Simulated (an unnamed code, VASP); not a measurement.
**Two plane-wave programs on TePt**

```xyz
4
Lattice="3.7821 0.0000 0.0000 -1.8911 3.2754 0.0000 0.0000 0.0000 5.2282" Properties=species:S:1:pos:R:3 pbc="T T T"
Te    0.0000    2.1836    1.3070
Te    1.8911    1.0918    3.9211
Pt    0.0000    0.0000    0.0000
Pt    0.0000    0.0000    2.6141
```

Change from the starting cell: strain -0.080 along x and y, -0.040 along z, atoms carried along.

Alike in both runs: task single point; functional r2SCAN; k mesh 12 × 12 × 10; occupations gaussian, width 0.15 eV; no spin polarisation.

```csv
,VASP,unnamed code
version,VASP 6.6.1,unnamed code
potentials or method,"VASP PAW PBE potentials, release 64 (Te, Pt)","scalar-relativistic, plane waves, PAW"
plane-wave cutoff (eV),550,500
valence electrons in the cell,32,68
```

|  | VASP | unnamed code | unnamed code less VASP |
| --- | --- | --- | --- |
| gap on the k mesh at the Fermi level (eV) | none | none | - |
| pressure (GPa) | 82.7 | 82.2 | -0.55 |
| traceless stress, the component that is largest in VASP (GPa) | -2.13 | -2.34 | -0.209 |

VASP's potentials were made for PBE, not for r2SCAN. A gap of «none» marks a metal or a gap that the smearing closes. Both programs put the cell under a high pressure, so it lies far from rest at this level. VASP's potentials hold 32 valence electrons a cell and the unnamed code's 68, so a difference there can come from the potentials and not from the codes.

Neither program's run includes spin-orbit coupling. Noted on VASP's run: the cell as given lies far from equilibrium.

Time and hardware:

- unnamed code: 32 s of wall time on 1 thread of an Arm Neoverse V2, started by `dft run input.yaml --threads 1 --pin off --max-ram 2560MiB --backend cpu --events-out ev --progress --plain --runs-dir out`.

Each time is that of a single run on a shared host, so it is rough. A time includes anything else that the run computed. The unnamed code was a development build.
